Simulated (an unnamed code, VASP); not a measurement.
**SnO: VASP beside the unnamed code**

```
CELL_PARAMETERS angstrom
3.80200 0.00000 0.00000
0.00000 3.80200 0.00000
0.00000 0.00000 4.83600
ATOMIC_POSITIONS crystal
Sn 0.00000 0.50000 0.23850
Sn 0.50000 0.00000 0.76150
O 0.00000 0.00000 0.00000
O 0.50000 0.50000 0.00000
```

Alike in both runs: task single point; functional PBEsol; dispersion D3(BJ); k mesh 12 × 12 × 10; occupations gaussian, width 0.15 eV; no spin polarisation.

|  | VASP | unnamed code |
| --- | --- | --- |
| version | VASP 6.6.1 | unnamed code |
| potentials or method | VASP PAW PBE potentials, release 64 (Sn_d, O) | scalar-relativistic, plane waves, PAW |
| plane-wave cutoff (eV) | 520 | 420 |
| valence electrons in the cell | 40 | 40 |

|  | VASP | unnamed code | unnamed code less VASP |
| --- | --- | --- | --- |
| gap on the k mesh at the Fermi level (eV) | none | none | - |
| pressure (GPa) | -1.9 | -2.1 | -0.24 |
| traceless stress, the component that is largest in VASP (GPa) | -0.27 | -0.29 | -0.020 |
| rms of the force components (eV/Å) | 0.061 | 0.026 | -0.0350 |

VASP's potentials were made for PBE, not for PBEsol. Atom by atom the forces differ by 0.035 eV/Å (rms over components). A gap of «none» marks a metal or a gap that the smearing closes.

How long it took:

- unnamed code: 8.9 s of wall time on 1 thread of an Intel Xeon 6975P-C (Granite Rapids), started by `dft run input.yaml --threads 1 --pin off --max-ram 2560MiB --backend cpu --events-out ev --progress --plain --runs-dir out`.

Each time is that of a single run on a shared host, so it is rough. A time includes anything else that the run computed. The unnamed code was a development build. These times show the scale of the cost.
